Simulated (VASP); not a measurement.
# MnSi (P2_13) in VASP: a series of runs, part 2 of 2

VASP 6.6.1.

**4. Single point, PBE+U, collinear spin, ferromagnetic start**

Input file INCAR:

```
  PREC = Accurate
  ENCUT = 520
  EDIFF = 1E-6
  ISMEAR = 0
  SIGMA = 0.05
  LREAL = F
  LASPH = T
  NELM = 150
  ALGO = Normal
  ISIF = 2
  LWAVE = F
  LCHARG = F
  ISPIN = 2
  MAGMOM = 2.5 2.5 2.5 2.5 0 0 0 0
  LORBIT = 11
  NUPDOWN = 10.0
  LMAXMIX = 4
  LDAU = T
  LDAUTYPE = 2
  LDAUL = 2 -1
  LDAUU = 3.9 0
  LDAUJ = 0 0
  LDAUPRINT = 1
  GGA = PE
  NBANDS = 48
```

Input file KPOINTS:

```
Automatic mesh
0
Gamma
  5 5 5
```

Input file POSCAR:

```
MnSi
1.0
    4.5580000000      0.0000000000      0.0000000000
    0.0000000000      4.5580000000      0.0000000000
    0.0000000000      0.0000000000      4.5580000000
Mn Si
4 4
Direct
    0.1380000000      0.1380000000      0.1380000000
    0.3620000000      0.8620000000      0.6380000000
    0.6380000000      0.3620000000      0.8620000000
    0.8620000000      0.6380000000      0.3620000000
    0.8450000000      0.8450000000      0.8450000000
    0.6550000000      0.1550000000      0.3450000000
    0.3450000000      0.6550000000      0.1550000000
    0.1550000000      0.3450000000      0.6550000000
```

Potentials or basis: VASP PAW PBE potentials, release 64 (Mn_pv, Si).

Run with:

```bash
$ cat potpaw_PBE.64/Mn_pv/POTCAR potpaw_PBE.64/Si/POTCAR > POTCAR
$ mpirun -np 1 vasp_std > vasp.out
```

OUTCAR:

```text
PREC = Accurate
   ENCUT = 520
   EDIFF = 1E-6
   ISMEAR = 0
   LREAL = F
   LASPH = T
   NELM = 150
   ISIF = 2
   ISPIN = 2
   LORBIT = 11
   NUPDOWN = 10.0
   GGA = PE

 ion  position               nearest neighbor table
   1  0.138  0.138  0.138-   5 2.31   6 2.40   7 2.40   8 2.40   7 2.54   8 2.54   6 2.54   3 2.80
                             4 2.80   2 2.80   2 2.80   4 2.80   3 2.80
   2  0.362  0.862  0.638-   6 2.31   5 2.40   7 2.40   8 2.40   7 2.54   8 2.54   5 2.54   1 2.80
                             1 2.80   3 2.80   3 2.80   4 2.80   4 2.80
   3  0.638  0.362  0.862-   7 2.31   6 2.40   5 2.40   8 2.40   8 2.54   6 2.54   5 2.54   1 2.80
                             4 2.80   2 2.80   2 2.80   4 2.80   1 2.80
   4  0.862  0.638  0.362-   8 2.31   6 2.40   7 2.40   5 2.40   6 2.54   5 2.54   7 2.54   1 2.80
                             3 2.80   2 2.80   1 2.80   2 2.80   3 2.80
   5  0.845  0.845  0.845-   1 2.31   2 2.40   3 2.40   4 2.40   3 2.54   4 2.54   2 2.54   6 2.82
                             7 2.82   8 2.82   6 2.82   8 2.82   7 2.82
   6  0.655  0.155  0.345-   2 2.31   1 2.40   3 2.40   4 2.40   3 2.54   4 2.54   1 2.54   8 2.82
                             5 2.82   5 2.82   7 2.82   7 2.82   8 2.82
   7  0.345  0.655  0.155-   3 2.31   2 2.40   1 2.40   4 2.40   4 2.54   2 2.54   1 2.54   8 2.82
                             5 2.82   8 2.82   6 2.82   6 2.82   5 2.82
   8  0.155  0.345  0.655-   4 2.31   2 2.40   3 2.40   1 2.40   2 2.54   1 2.54   3 2.54   7 2.82
                             5 2.82   7 2.82   5 2.82   6 2.82   6 2.82

  LATTYP: Found a simple cubic cell.
 ALAT       =     4.5580000000

  Lattice vectors:

 A1 = (   4.5580000000,   0.0000000000,   0.0000000000)
 A2 = (   0.0000000000,   4.5580000000,   0.0000000000)
 A3 = (   0.0000000000,   0.0000000000,   4.5580000000)

Analysis of symmetry for initial positions (statically):
=====================================================================
 Subroutine PRICEL returns:
 Original cell was already a primitive cell.

 Routine SETGRP: Setting up the symmetry group for a
 simple cubic supercell.

 Subroutine GETGRP returns: Found 12 space group operations
 (whereof  3 operations were pure point group operations)
 out of a pool of 48 trial point group operations.

The static configuration has the point symmetry C_3 .
 The point group associated with its full space group is T   .

Analysis of symmetry for dynamics (positions and initial velocities):
=====================================================================
 Subroutine PRICEL returns:
 Original cell was already a primitive cell.

 Routine SETGRP: Setting up the symmetry group for a
 simple cubic supercell.

 Subroutine GETGRP returns: Found 12 space group operations
 (whereof  3 operations were pure point group operations)
 out of a pool of 48 trial point group operations.

The dynamic configuration has the point symmetry C_3 .
 The point group associated with its full space group is T   .

Analysis of structural, dynamic, and magnetic symmetry:
=====================================================================
 Subroutine PRICEL returns:
 Original cell was already a primitive cell.

[... 273 lines left out ...]
  o =  0.2798  v =  0.0000  0.0000  0.0000  0.0000  0.0000 -0.7090  0.5103 -0.0602 -0.1987  0.4402      0.0000  0.0000  0.0000  0.0000  0.0000  0.0000  0.0000  0.0000  0.0000  0.0000
  o =  0.2798  v =  0.0000  0.0000  0.0000  0.0000  0.0000  0.1799  0.5241  0.4402  0.7040  0.0602      0.0000  0.0000  0.0000  0.0000  0.0000  0.0000  0.0000  0.0000  0.0000  0.0000
  o =  0.8043  v =  0.5774  0.5774  0.0000 -0.5774  0.0000  0.0000  0.0000  0.0000  0.0000  0.0000      0.0000  0.0000  0.0000  0.0000  0.0000  0.0000  0.0000  0.0000  0.0000  0.0000
  o =  0.8095  v = -0.0520 -0.2010 -0.8231 -0.2530  0.4641  0.0000  0.0000  0.0000  0.0000  0.0000      0.0000  0.0000  0.0000  0.0000  0.0000  0.0000  0.0000  0.0000  0.0000  0.0000
  o =  0.8095  v = -0.2622  0.1761  0.4641 -0.0861  0.8231  0.0000  0.0000  0.0000  0.0000  0.0000      0.0000  0.0000  0.0000  0.0000  0.0000  0.0000  0.0000  0.0000  0.0000  0.0000
  o =  0.8374  v = -0.7287  0.1450  0.0055 -0.5838 -0.3273  0.0000  0.0000  0.0000  0.0000  0.0000      0.0000  0.0000  0.0000  0.0000  0.0000  0.0000  0.0000  0.0000  0.0000  0.0000
  o =  0.8374  v = -0.2533  0.7578 -0.3273  0.5045 -0.0055  0.0000  0.0000  0.0000  0.0000  0.0000      0.0000  0.0000  0.0000  0.0000  0.0000  0.0000  0.0000  0.0000  0.0000  0.0000

 number of electron      68.0000080 magnetization      10.0000024

 Free energy of the ion-electron system (eV)
  ---------------------------------------------------
  ext. energy  EPLUGINS =         0.00000000
  ---------------------------------------------------
  free energy    TOTEN  =       -46.24048476 eV

  energy without entropy =      -46.23544594  energy(sigma->0) =      -46.23796535

 E-fermi :  11.2613     XC(G=0): -12.6475

 val. band max:       11.2527677588   @ k =   0.2000   0.2000   0.0000
 cond. band min:      11.1671569215   @ k =  -0.2000   0.4000   0.0000
 fundamental gap:     -0.0856108373
 Fermi energy:        11.1115118834

 spin component 1

 k-point     1 :       0.0000    0.0000    0.0000
  band No.  band energies     occupation
      1     -38.1769      1.00000
      2     -38.1769      1.00000
      3     -38.1769      1.00000
      4     -38.1106      1.00000
      5     -38.1106      1.00000
      6     -38.1106      1.00000
[... 528 lines left out ...]
     45      16.0760      0.00000
     46      16.4869      0.00000
 Fermi energy:        11.2613029278

 spin component 2

 k-point     1 :       0.0000    0.0000    0.0000
  band No.  band energies     occupation
      1     -35.0751      1.00000
      2     -35.0751      1.00000
      3     -35.0751      1.00000
      4     -34.9872      1.00000
      5     -34.9837      1.00000
      6     -34.9837      1.00000
[... 528 lines left out ...]
     45      17.2709      0.00000
     46      17.4781      0.00000
 [bands above 46 left out]

------------------------ aborting loop because EDIFF is reached ----------------------------------------

  FORCE on cell =-STRESS in cart. coord.  units (eV):
  Direction    XX          YY          ZZ          XY          YZ          ZX
  --------------------------------------------------------------------------------------
  -------------------------------------------------------------------------------------
  Total       10.6056604     10.6056604     10.6056604      0.0000000      0.0000000     -0.0000000
  in kB      179.4425097    179.4425097    179.4425097      0.0000000      0.0000000     -0.0000000
  external PRESSURE =     179.4425097 kB  Pullay stress =       0.0000000 kB

 VOLUME and BASIS-vectors are now :
 -----------------------------------------------------------------------------
  energy-cutoff  :      520.00
  volume of cell :       94.69
      direct lattice vectors                 reciprocal lattice vectors
     4.558000000  0.000000000  0.000000000     0.219394471  0.000000000  0.000000000
     0.000000000  4.558000000  0.000000000     0.000000000  0.219394471  0.000000000
     0.000000000  0.000000000  4.558000000     0.000000000  0.000000000  0.219394471

 POSITION                                       TOTAL-FORCE (eV/Angst)
 -----------------------------------------------------------------------------------
      0.62900      0.62900      0.62900         0.294259      0.294259      0.294259
      1.65000      3.92900      2.90800        -0.294259     -0.294259      0.294259
      2.90800      1.65000      3.92900         0.294259     -0.294259     -0.294259
      3.92900      2.90800      1.65000        -0.294259      0.294259     -0.294259
      3.85151      3.85151      3.85151        -0.000064     -0.000064     -0.000064
      2.98549      0.70649      1.57251         0.000064      0.000064     -0.000064
      1.57251      2.98549      0.70649        -0.000064      0.000064      0.000064
      0.70649      1.57251      2.98549         0.000064     -0.000064      0.000064
 -----------------------------------------------------------------------------------
    total drift:                                0.000000      0.000001      0.000000

  FREE ENERGIE OF THE ION-ELECTRON SYSTEM (eV)
  ---------------------------------------------------
  free  energy   TOTEN  =       -46.2404847632 eV

  energy  without entropy=      -46.2354459357  energy(sigma->0) =      -46.23796535

 total charge

# of ion       s       p       d       tot
------------------------------------------
    1        0.331   6.383   5.231  11.946
    2        0.331   6.383   5.231  11.946
    3        0.331   6.383   5.231  11.946
    4        0.331   6.383   5.231  11.946
    5        0.754   0.917   0.000   1.671
    6        0.754   0.917   0.000   1.671
    7        0.754   0.917   0.000   1.671
    8        0.754   0.917   0.000   1.671
--------------------------------------------------
tot          4.343  29.199  20.925  54.468

 magnetization (x)

# of ion       s       p       d       tot
------------------------------------------
    1       -0.004  -0.006   2.927   2.917
    2       -0.004  -0.006   2.927   2.917
    3       -0.004  -0.006   2.927   2.917
    4       -0.004  -0.006   2.927   2.917
    5       -0.053  -0.153   0.000  -0.207
    6       -0.053  -0.153   0.000  -0.207
    7       -0.053  -0.153   0.000  -0.207
    8       -0.053  -0.153   0.000  -0.207
--------------------------------------------------
tot         -0.228  -0.639  11.707  10.840
```

It took 2.9 min on 1 thread of Oxide Virtual Turin-like, shared host; peak memory 0.24 GiB.

What came out:

| Quantity | Value |
| --- | --- |
| Free energy | -46.2405 eV |
| Pressure | 17.9 GPa |
| Largest force | 0.510 eV/Å |
| Net moment | 10.00 μB per cell |
| Site moments | Mn +2.92; Si -0.21 μB |
| Valence electrons inside the program's atomic spheres | Mn 11.95; Si 1.67 |

Forces in eV/Å, atoms in the order of the input:
```
Mn   0.294  0.294  0.294
Mn  -0.294 -0.294  0.294
Mn   0.294 -0.294 -0.294
Mn  -0.294  0.294 -0.294
Si   0.000  0.000  0.000
Si   0.000  0.000  0.000
Si   0.000  0.000  0.000
Si   0.000  0.000  0.000
```

Eigenvalues of the final occupation matrices:
| site | spin | trace | eigenvalues |
| --- | --- | --- | --- |
| site 1 d | 1 | 4.10 | 0.80 0.81 0.81 0.84 0.84 |
| site 1 d | 2 | 1.17 | 0.19 0.19 0.23 0.28 0.28 |
| site 2 d | 1 | 4.10 | 0.80 0.81 0.81 0.84 0.84 |
| site 2 d | 2 | 1.17 | 0.19 0.19 0.23 0.28 0.28 |
| site 3 d | 1 | 4.10 | 0.80 0.81 0.81 0.84 0.84 |
| site 3 d | 2 | 1.17 | 0.19 0.19 0.23 0.28 0.28 |
| site 4 d | 1 | 4.10 | 0.80 0.81 0.81 0.84 0.84 |
| site 4 d | 2 | 1.17 | 0.19 0.19 0.23 0.28 0.28 |

Caveat: the cell stands under pressure; the total moment is fixed, so each spin has its own Fermi level and the state may be an excited one; the U is typed as a test and isn't derived for this compound.

**5. Single point, PBE+U, collinear spin, ferromagnetic start**

Input file INCAR:

```
PREC = Accurate ; ENCUT = 520
EDIFF = 1E-6 ; ISMEAR = 0
SIGMA = 0.05 ; LREAL = F
LASPH = T ; NELM = 150
ALGO = Normal ; ISIF = 2
LWAVE = F ; LCHARG = F
ISPIN = 2 ; MAGMOM = 4 4 4 4 0 0 0 0
LORBIT = 11 ; NUPDOWN = 16.0
LMAXMIX = 4 ; LDAU = T
LDAUTYPE = 2 ; LDAUL = 2 -1
LDAUU = 3.9 0 ; LDAUJ = 0 0
LDAUPRINT = 1 ; GGA = PE
NBANDS = 48
```

KPOINTS is that of step 4.

POSCAR is that of step 4.

Potentials or basis: VASP PAW PBE potentials, release 64 (Mn_pv, Si).

Run with:

```bash
$ cat potpaw_PBE.64/Mn_pv/POTCAR potpaw_PBE.64/Si/POTCAR > POTCAR
$ mpirun -np 1 vasp_std > vasp.out
```

OUTCAR:

```text
PREC = Accurate
   ENCUT = 520
   EDIFF = 1E-6
   ISMEAR = 0
   LREAL = F
   LASPH = T
   NELM = 150
   ISIF = 2
   ISPIN = 2
   LORBIT = 11
   NUPDOWN = 16.0
   GGA = PE

 ion  position               nearest neighbor table
   1  0.138  0.138  0.138-   5 2.31   6 2.40   7 2.40   8 2.40   7 2.54   8 2.54   6 2.54   3 2.80
                             4 2.80   2 2.80   2 2.80   4 2.80   3 2.80
   2  0.362  0.862  0.638-   6 2.31   5 2.40   7 2.40   8 2.40   7 2.54   8 2.54   5 2.54   1 2.80
                             1 2.80   3 2.80   3 2.80   4 2.80   4 2.80
   3  0.638  0.362  0.862-   7 2.31   6 2.40   5 2.40   8 2.40   8 2.54   6 2.54   5 2.54   1 2.80
                             4 2.80   2 2.80   2 2.80   4 2.80   1 2.80
   4  0.862  0.638  0.362-   8 2.31   6 2.40   7 2.40   5 2.40   6 2.54   5 2.54   7 2.54   1 2.80
                             3 2.80   2 2.80   1 2.80   2 2.80   3 2.80
   5  0.845  0.845  0.845-   1 2.31   2 2.40   3 2.40   4 2.40   3 2.54   4 2.54   2 2.54   6 2.82
                             7 2.82   8 2.82   6 2.82   8 2.82   7 2.82
   6  0.655  0.155  0.345-   2 2.31   1 2.40   3 2.40   4 2.40   3 2.54   4 2.54   1 2.54   8 2.82
                             5 2.82   5 2.82   7 2.82   7 2.82   8 2.82
   7  0.345  0.655  0.155-   3 2.31   2 2.40   1 2.40   4 2.40   4 2.54   2 2.54   1 2.54   8 2.82
                             5 2.82   8 2.82   6 2.82   6 2.82   5 2.82
[... 1442 lines left out ...]
  volume of cell :       94.69
      direct lattice vectors                 reciprocal lattice vectors
     4.558000000  0.000000000  0.000000000     0.219394471  0.000000000  0.000000000
     0.000000000  4.558000000  0.000000000     0.000000000  0.219394471  0.000000000
     0.000000000  0.000000000  4.558000000     0.000000000  0.000000000  0.219394471

 POSITION                                       TOTAL-FORCE (eV/Angst)
 -----------------------------------------------------------------------------------
      0.62900      0.62900      0.62900         0.850378      0.850378      0.850378
      1.65000      3.92900      2.90800        -0.850378     -0.850378      0.850378
      2.90800      1.65000      3.92900         0.850378     -0.850378     -0.850378
      3.92900      2.90800      1.65000        -0.850378      0.850378     -0.850378
      3.85151      3.85151      3.85151         0.178294      0.178294      0.178294
      2.98549      0.70649      1.57251        -0.178294     -0.178294      0.178294
      1.57251      2.98549      0.70649         0.178294     -0.178294     -0.178294
      0.70649      1.57251      2.98549        -0.178294      0.178294     -0.178294
 -----------------------------------------------------------------------------------
    total drift:                                0.000000      0.000000      0.000000

  FREE ENERGIE OF THE ION-ELECTRON SYSTEM (eV)
  ---------------------------------------------------
  free  energy   TOTEN  =       -43.1045365174 eV

  energy  without entropy=      -43.0999825788  energy(sigma->0) =      -43.10225955

 total charge

# of ion       s       p       d       tot
------------------------------------------
    1        0.359   6.413   5.119  11.891
    2        0.359   6.413   5.119  11.891
    3        0.359   6.413   5.119  11.891
    4        0.359   6.413   5.119  11.891
    5        0.809   0.938   0.000   1.747
    6        0.809   0.938   0.000   1.747
    7        0.809   0.938   0.000   1.747
    8        0.809   0.938   0.000   1.747
--------------------------------------------------
tot          4.674  29.406  20.476  54.555

 magnetization (x)

# of ion       s       p       d       tot
------------------------------------------
    1        0.023   0.042   3.793   3.858
    2        0.023   0.042   3.793   3.858
    3        0.023   0.042   3.793   3.858
    4        0.023   0.042   3.793   3.858
    5        0.020  -0.022   0.000  -0.002
    6        0.020  -0.022   0.000  -0.002
    7        0.020  -0.022   0.000  -0.002
    8        0.020  -0.022   0.000  -0.002
--------------------------------------------------
tot          0.173   0.079  15.171  15.424
```

OSZICAR:

```text
N       E                     dE             d eps       ncg     rms          rms(c)
DAV:   1     0.835155578216E+03    0.83516E+03   -0.35908E+04  2112   0.168E+03
DAV:   2     0.151567000316E+02   -0.82000E+03   -0.79280E+03  2112   0.520E+02
DAV:   3    -0.428963772211E+02   -0.58053E+02   -0.56577E+02  2344   0.144E+02
DAV:   4    -0.445260042773E+02   -0.16296E+01   -0.16185E+01  2544   0.233E+01
DAV:   5    -0.445543669808E+02   -0.28363E-01   -0.28357E-01  2440   0.340E+00    0.320E+01
DAV:   6    -0.429322688777E+02    0.16221E+01   -0.51797E+01  2448   0.574E+01    0.230E+01
DAV:   7    -0.430881952491E+02   -0.15593E+00   -0.75078E+00  2304   0.249E+01    0.144E+01
DAV:   8    -0.431636994631E+02   -0.75504E-01   -0.63272E-01  2560   0.455E+00    0.729E+00
DAV:   9    -0.430979224652E+02    0.65777E-01   -0.76300E-02  2416   0.214E+00    0.107E+00
DAV:  10    -0.431043182726E+02   -0.63958E-02   -0.23557E-02  2608   0.984E-01    0.373E-01
DAV:  11    -0.431045675047E+02   -0.24923E-03   -0.14654E-03  2576   0.235E-01    0.199E-01
DAV:  12    -0.431045244022E+02    0.43103E-04   -0.33911E-04  2512   0.976E-02    0.837E-02
DAV:  13    -0.431045356178E+02   -0.11216E-04   -0.59010E-05  2464   0.411E-02    0.298E-02
DAV:  14    -0.431045365174E+02   -0.89954E-06   -0.30213E-06  2008   0.125E-02
   1 F= -.43104537E+02 E0= -.43102260E+02  d E =-.455394E-02  mag=    16.0000
```

It took 2.5 min on 1 thread of Oxide Virtual Turin-like, shared host; peak memory 0.24 GiB.

What came out:

| Quantity | Value |
| --- | --- |
| Free energy | -43.1045 eV |
| Pressure | 53.9 GPa |
| Largest force | 1.473 eV/Å |
| Net moment | 16.00 μB per cell |
| Site moments | Mn +3.86; Si -0.00 μB |
| Valence electrons inside the program's atomic spheres | Mn 11.89; Si 1.75 |

Forces on the atoms (eV/Å):
```
Mn   0.850  0.850  0.850
Mn  -0.850 -0.850  0.850
Mn   0.850 -0.850 -0.850
Mn  -0.850  0.850 -0.850
Si   0.178  0.178  0.178
Si  -0.178 -0.178  0.178
Si   0.178 -0.178 -0.178
Si  -0.178  0.178 -0.178
```

Eigenvalues of the final occupation matrices:
```
    site  spin  trace               eigenvalues
site 1 d     1   4.48  0.87 0.89 0.89 0.91 0.91
site 1 d     2   0.67  0.10 0.10 0.15 0.16 0.16
site 2 d     1   4.48  0.87 0.89 0.89 0.91 0.91
site 2 d     2   0.67  0.10 0.10 0.15 0.16 0.16
site 3 d     1   4.48  0.87 0.89 0.89 0.91 0.91
site 3 d     2   0.67  0.10 0.10 0.15 0.16 0.16
site 4 d     1   4.48  0.87 0.89 0.89 0.91 0.91
site 4 d     2   0.67  0.10 0.10 0.15 0.16 0.16
```

Caveat: the cell stands under pressure; the total moment is fixed, so each spin has its own Fermi level and the state may be an excited one; the U is typed as a test and isn't derived for this compound; forces of over 1 eV/Å act on the atoms, so gaps and moduli don't describe the material at rest. The state reached can hang on the start; a lower one may exist.

**6. Overview**

```csv
spin,fixed moment (μB),pressure (GPa),moment (μB),largest force (eV/Å)
"collinear, zero start",0.0,-8.5,0.00,0.31
"collinear, ferromagnetic start",6.0,2.0,6.00,0.36
"collinear, ferromagnetic start",10.0,17.9,10.00,0.51
"collinear, ferromagnetic start",16.0,53.9,16.00,1.47
```

Alike in all rows: task single point; level PBE+U; potentials or basis VASP PAW PBE potentials, release 64 (Mn_pv, Si); Mn d U = 3.9 eV; cell as given; k mesh 5 × 5 × 5; cutoff (eV) 520; smearing gaussian 0.05 eV.

Caveats: the U is typed as a test and isn't derived for this compound; the total moment is fixed, so each spin has its own Fermi level and the state may be an excited one (at least some runs); the cell stands under pressure (at least some runs); the cell stands under tension (at least some runs); the total moment is fixed, so each spin has its own Fermi level (at least some runs); forces of over 1 eV/Å act on the atoms, so gaps and moduli don't describe the material at rest (at least some runs).

Absolute energies hang on the potentials; compare differences alone.
